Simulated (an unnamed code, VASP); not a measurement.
**Two plane-wave programs on ZrB**

File INCAR:

```
SYSTEM = ZrB
  ALGO = Normal
  EDIFF = 1E-6
  ENCUT = 520
  GGA = PE
  ISIF = 2
  ISMEAR = 0
  LASPH = .True.
  LCHARG = .False.
  LREAL = .False.
  LWAVE = .False.
  NBANDS = 14
  NELM = 80
  PREC = Accurate
  SIGMA = 0.1
```

The input KPOINTS:

```
k-points
0
Gamma
  14 14 14
  0 0 0
```

File POSCAR:

```
ZrB
1.0
    0.0000000000      2.5001421609      2.5001421609
    2.5001421609      0.0000000000      2.5001421609
    2.5001421609      2.5001421609      0.0000000000
Zr B
1 1
Direct
    0.0000000000      0.0000000000      0.0000000000
    0.5000000000      0.5000000000      0.5000000000
```

Input for the unnamed code:

```yaml
crystal:
  lattice:
    - [0.0, 2.5001421609, 2.5001421609]
    - [2.5001421609, 0.0, 2.5001421609]
    - [2.5001421609, 2.5001421609, 0.0]
  atoms:
    - { symbol: Zr, position: [0.0, 0.0, 0.0] }
    - { symbol: B, position: [0.5, 0.5, 0.5] }
basis:
  ecutwfc: 420
kpoints:
  mp_grid: { grid: [14, 14, 14] }
hamiltonian:
  xc: pbe
scf:
  occupations: { method: gaussian, width: 0.1 }
output:
  forces: true
  stress: true
  eigenvalues: true
```

Alike in both runs: task single point; functional PBE; k mesh 14 × 14 × 14; occupations gaussian, width 0.1 eV; no spin polarisation.

|  | VASP | unnamed code |
| --- | --- | --- |
| version | VASP 6.6.1 | unnamed code |
| potentials or method | VASP PAW PBE potentials, release 64 (Zr_sv, B), cutoff 520 eV | scalar-relativistic, plane waves, PAW |
| valence electrons in the cell | 15 | 15 |

```tsv
	VASP	unnamed code	unnamed code less VASP
gap on the k mesh at the Fermi level (eV)	none	none	-
pressure (GPa)	-8.2	-8.3	-0.08
```

A gap of «none» marks a metal or a gap that the smearing closes.

Time and hardware:

- unnamed code: 1.7 s of wall time on 1 thread of an AMD EPYC 7R43 (Zen 3), started by `dft run input.yaml --threads 1 --pin off --max-ram 2560MiB --backend cpu --events-out ev --progress --plain --runs-dir out`.

Each time is that of a single run on a host shared with other jobs, which can slow it. A run may also have computed things that aren't shown. The unnamed code was a development build. These times show the scale of the cost.
